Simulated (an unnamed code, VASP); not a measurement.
# Two plane-wave programs on GeB4P

```
Ge B P
1.0
     3.18207   -0.04174   -0.01234
     0.06624    4.90639   -0.08193
     0.02809   -0.08139    8.72288
Ge B P
2 8 2
Direct
  0.83449 0.53216 0.95975
  0.33306 0.96630 0.04044
  0.91336 0.39000 0.72992
  0.34863 0.89526 0.65551
  0.91213 0.25375 0.30565
  0.38715 0.74857 0.28792
  0.41281 0.24654 0.69419
  0.88796 0.75138 0.71211
  0.41277 0.11062 0.27013
  0.84853 0.60502 0.34447
  0.10454 0.96003 0.44654
  0.60457 0.54037 0.55336
```

Change from the starting cell: the structure that the rattled cell fell into.

Alike in both runs: functional PBE; k mesh 6 × 4 × 2; occupations gaussian, width 0.1 eV; no spin polarisation.

The unnamed code relaxed the structure, and its values are those at the end. VASP's run is a single point on that final structure, the one shown.

```csv
,VASP,unnamed code
version,VASP 6.6.1,unnamed code
potentials or method,"VASP PAW PBE potentials, release 64 (Ge_d, B, P)","scalar-relativistic, plane waves, PAW"
plane-wave cutoff (eV),520,420
valence electrons in the cell,62,62
```

|  | VASP | unnamed code | unnamed code less VASP |
| --- | --- | --- | --- |
| gap on the k mesh at the Fermi level (eV) | none | none | - |
| pressure (GPa) | 0.1 | 0.2 | +0.10 |
| rms of the force components (eV/Å) | 0.017 | 0.010 | -0.0063 |

A gap of «none» marks a metal or a gap that the smearing closes. With one functional, cell and mesh, what is left measures potentials, basis and numerics.

The k mesh is coarse, so the values compare programs but aren't converged.

How long it took:

|  | unnamed code | VASP |
| --- | --- | --- |
| wall time | 5.4 min | not given |
| run on | 1 thread | 1 core |
| processor | Arm Neoverse V1 | virtual AMD Turin |
| launch command | `dft run input.yaml --threads 1 --pin off --max-ram 2560MiB --backend cpu --events-out ev --progress --plain --runs-dir out` | `mpirun -np 1 vasp_std > vasp.out` |

Each time is that of a single run on a shared host, so it is rough. The unnamed code's time covers its whole relaxation, of 16 steps. The unnamed code was a development build. These times show the scale of the cost.
